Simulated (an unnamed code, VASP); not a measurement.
**Al2Ga3As5: VASP beside the unnamed code**

```
CELL_PARAMETERS angstrom
0.00000 -4.05758 0.00000
4.05758 0.00000 0.00000
-2.02879 2.02879 14.34902
ATOMIC_POSITIONS crystal
Al 0.20015 0.20015 0.40030
Al 0.79985 0.79985 0.59970
Ga 0.00000 0.00000 0.00000
Ga 0.60019 0.60019 0.20039
Ga 0.39981 0.39981 0.79961
As 0.55009 0.05009 0.10018
As 0.15048 0.65048 0.30096
As 0.75000 0.25000 0.50000
As 0.34952 0.84952 0.69904
As 0.94991 0.44991 0.89982
```

Alike in both runs: task single point; functional PBE; k mesh 4 × 4 × 4; occupations gaussian, width 0.1 eV; no spin polarisation.

```csv
,VASP,unnamed code
version,VASP 6.6.1,unnamed code
potentials or method,"VASP PAW PBE potentials, release 64 (Al, Ga_d, As)","scalar-relativistic, plane waves, PAW"
plane-wave cutoff (eV),520,420
valence electrons in the cell,70,120
```

```tsv
	VASP	unnamed code	unnamed code less VASP
gap on the k mesh at the Fermi level (eV)	0.73	0.73	-0.003
least direct gap on the mesh (eV)	0.73	0.73	-0.003
pressure (GPa)	0.3	0.1	-0.17
traceless stress, the component that is largest in VASP (GPa)	-0.71	-0.70	+0.003
rms of the force components (eV/Å)	0.005	0.004	-0.0008
```

Atom by atom the forces differ by 0.001 eV/Å (rms over components). With one functional, cell and mesh, what is left measures potentials, basis and numerics. VASP's potentials hold 70 valence electrons a cell and the unnamed code's 120, so a difference there can come from the potentials and not from the codes.

How long it took:

|  | VASP | unnamed code |
| --- | --- | --- |
| wall time | not given | 12 s |
| run on | 1 core | 4 threads |
| processor | Intel Xeon Platinum 8375C (Ice Lake) | AMD EPYC (Zen 3) |
| launch command | `mpirun -np 1 vasp_std > vasp.out` | `dft run input.yaml --threads 4 --pin off --max-ram 8192MiB --backend cpu --events-out ev --progress --plain --runs-dir out` |

Each time is that of a single run on a shared host, so it is rough. A run may also have computed things that aren't shown. The unnamed code was a development build.
